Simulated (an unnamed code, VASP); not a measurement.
# GaN: VASP beside the unnamed code

```xyz
8
Lattice="-3.1516 0.0000 0.0000 0.0000 0.0000 -5.1382 0.0000 -5.4587 0.0000" Properties=species:S:1:pos:R:3 pbc="T T T"
Ga   -1.5758   -0.9098   -0.0073
Ga    0.0000   -3.6391   -0.0073
Ga    0.0000   -1.8196   -2.5764
Ga   -1.5758   -4.5489   -2.5764
N    -1.5758   -0.9098   -3.1896
N     0.0000   -3.6391   -3.1896
N     0.0000   -1.8196   -0.6205
N    -1.5758   -4.5489   -0.6205
```

Change from the starting cell: mode 11 frozen in at +0.000 Å and mode 13 at +0.018 Å (largest displacements).

Alike in both runs: task single point; functional LDA; k mesh 8 × 6 × 6; occupations gaussian, width 0.05 eV; no spin polarisation.

|  | VASP | unnamed code |
| --- | --- | --- |
| version | VASP 6.6.1 | unnamed code |
| potentials or method | VASP PAW LDA potentials, release 64 (Ga_d, N), cutoff 520 eV | scalar-relativistic, plane waves, PAW |
| valence electrons in the cell | 72 | 72 |

VASP gave:

- gap on the k mesh at the Fermi level (eV): 2.16
- least direct gap on the mesh (eV): 2.16
- pressure (GPa): 1.3
- traceless stress, the component that is largest in VASP (GPa): -1.73
- rms of the force components (eV/Å): 0.151

Question: Which values does the unnamed code return?

Answer: gap on the k mesh at the Fermi level (eV): 2.15; least direct gap on the mesh (eV): 2.15; pressure (GPa): 0.1; traceless stress, the component that is largest in VASP (GPa): -1.63; rms of the force components (eV/Å): 0.148.

LDA's correlation is that of Perdew and Zunger in VASP and of Perdew and Wang (1992) in the unnamed code. Atom by atom the forces differ by 0.004 eV/Å (rms over components).

Time and hardware:

- unnamed code: 12 s of wall time on 4 threads of an Arm Neoverse V1, started by `dft run input.yaml --threads 4 --pin off --max-ram 8192MiB --backend cpu --events-out ev --progress --plain --runs-dir out`.

Each run was timed once on a host shared with other jobs, which can slow it. A time includes anything else that the run computed. The unnamed code was a development build.
